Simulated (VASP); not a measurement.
Set up this calculation in VASP 6.6.1, as the native input.

- Task: single point
- Functional: RPBE
- Potentials or basis: VASP PAW PBE potentials, release 64 (Ni)
- Cutoff: 520 eV
- k mesh: 25 × 25 × 25
- Occupations: fermi-dirac, width 0.1 eV
- Spin: no spin polarisation
- Dipole correction: no
- Further INCAR settings: ALGO = Normal; EDIFF = 1e-06; NBANDS = 11

The structure of Ni lies in POSCAR:

```
Ni
1.0
    0.0000000000      1.8201943239      1.8201943239
    1.8201943239      0.0000000000      1.8201943239
    1.8201943239      1.8201943239      0.0000000000
Ni
1
Direct
    0.0000000000      0.0000000000      0.0000000000
```

This cell differs from its parent crystal: volume scaled by 1.08.

The input as run:

INCAR

```
SYSTEM = Ni
PREC = Accurate ; ENCUT = 520
EDIFF = 1E-6 ; ISMEAR = -1
SIGMA = 0.1 ; LREAL = .FALSE.
LASPH = .TRUE. ; NELM = 80
ALGO = Normal ; ISIF = 2
LWAVE = .FALSE. ; LCHARG = .FALSE.
GGA = RP ; NBANDS = 11
```

KPOINTS

```
Automatic mesh
0
G
  25 25 25
  0 0 0
```

Potentials or basis: VASP PAW PBE potentials, release 64 (Ni).

The run is started by

```bash
$ cat potpaw_PBE.64/Ni/POTCAR > POTCAR
$ mpirun -np 1 vasp_std > vasp.out
```

It gave:

```
Pressure               : -11.1 GPa
Band gap on the k mesh : zero (band 5 reaches 8.08 eV, above the bottom of band 6 at 7.26 eV)
```

Caveat: the PAW data sets were made with another functional, which shifts forces and pressure a little; the run has no spin polarisation.

Wall time 20 s on 1 thread of Intel(R) Xeon(R) 6975P-C (Granite Rapids), with other jobs on the host, peak memory 0.17 GiB.
